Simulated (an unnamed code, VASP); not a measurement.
# One calculation of LaSeCl, two programs

```xyz
3
Lattice="4.5706 0.0000 0.0000 -2.2853 3.9583 0.0000 0.0000 0.0000 32.0000" Properties=species:S:1:pos:R:3 pbc="T T T"
La    0.0000    0.0000   16.0847
Se    0.0000    2.6389   17.3330
Cl    2.2853    1.3194   14.5823
```

Change from the starting cell: biaxial strain +0.040, then relaxed in part.

Alike in both runs: functional PBE; dispersion D3(BJ); k mesh 6 × 6 × 1; occupations gaussian, width 0.02 eV; no spin polarisation.

The unnamed code relaxed the structure, and its values are those at the end. VASP's run is a single point on that final structure, the one shown.

|  | VASP | unnamed code |
| --- | --- | --- |
| version | VASP 6.6.1 | unnamed code |
| potentials or method | VASP PAW PBE potentials, release 64 (La, Se, Cl) | scalar-relativistic, plane waves, PAW |
| plane-wave cutoff (eV) | 400 | 420 |
| valence electrons in the cell | 24 | 34 |

```tsv
	VASP	unnamed code	unnamed code less VASP
gap on the k mesh at the Fermi level (eV)	3.16	3.11	-0.046
least direct gap on the mesh (eV)	3.19	3.15	-0.044
rms of the force components (eV/Å)	0.003	0.003	-0.0001
```

VASP's potentials hold 24 valence electrons a cell and the unnamed code's 34, so a difference there can come from the potentials and not from the codes. The unnamed code's warnings: stress scf threshold loose, xc potential rough in thin density.

Neither program's run includes spin-orbit coupling.

Cost of the runs:

|  | unnamed code | VASP |
| --- | --- | --- |
| wall time | 33 s | not given |
| run on | 2 threads | 1 core |
| processor | Arm Neoverse V1 | Intel Xeon 8481C |
| launch command | `dft run input.yaml --threads 2 --pin off --max-ram 5632MiB --backend cpu --events-out ev --progress --plain --runs-dir out` | `mpirun -np 1 vasp_std > vasp.out` |

Each run was timed once on a shared host, so it is rough. The unnamed code's time covers its whole relaxation, of 5 steps. The unnamed code was a development build.
